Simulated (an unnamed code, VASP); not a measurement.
Se in VASP and in the unnamed code

```
Se
1.0
     0.00000    3.16705    3.16705
     3.16705    0.00000    3.16705
     3.16705    3.16705    0.00000
Se
2
Direct
  0.12500 0.12500 0.12500
  0.87500 0.87500 0.87500
```

Alike in both runs: functional PBE; k mesh 9 × 9 × 9; occupations fermi-dirac, width 0.1 eV; no spin polarisation.

The unnamed code relaxed the structure, and its values are those at the end. VASP's run is a single point on that final structure, the one shown.

|  | VASP | unnamed code |
| --- | --- | --- |
| version | VASP 6.6.1 | unnamed code |
| potentials or method | VASP PAW PBE potentials, release 64 (Se) | plane waves (420 eV) with PAW, scalar-relativistic |
| plane-wave cutoff (eV) | 520 | 420 |
| valence electrons in the cell | 12 | 32 |

```tsv
	VASP	unnamed code	unnamed code less VASP
pressure (GPa)	0.0	0.0	-0.02
```

VASP's potentials hold 12 valence electrons a cell and the unnamed code's 32, so a difference there can come from the potentials and not from the codes.

Cost of the runs:

|  | VASP | unnamed code |
| --- | --- | --- |
| wall time | not given | 18 s |
| run on | 1 core | 1 thread |
| processor | Intel Xeon 8259CL | Intel Xeon Platinum 8259CL (Skylake/Cascade Lake) |
| launch command | `mpirun -np 1 vasp_std > vasp.out` | `dft run input.yaml --threads 1 --pin off --max-ram 3584MiB --backend cpu --events-out ev --progress --plain --runs-dir out` |

Each time is that of a single run on a host shared with other jobs, which can slow it. The unnamed code's time covers its whole relaxation, of 5 steps. The unnamed code was a development build.
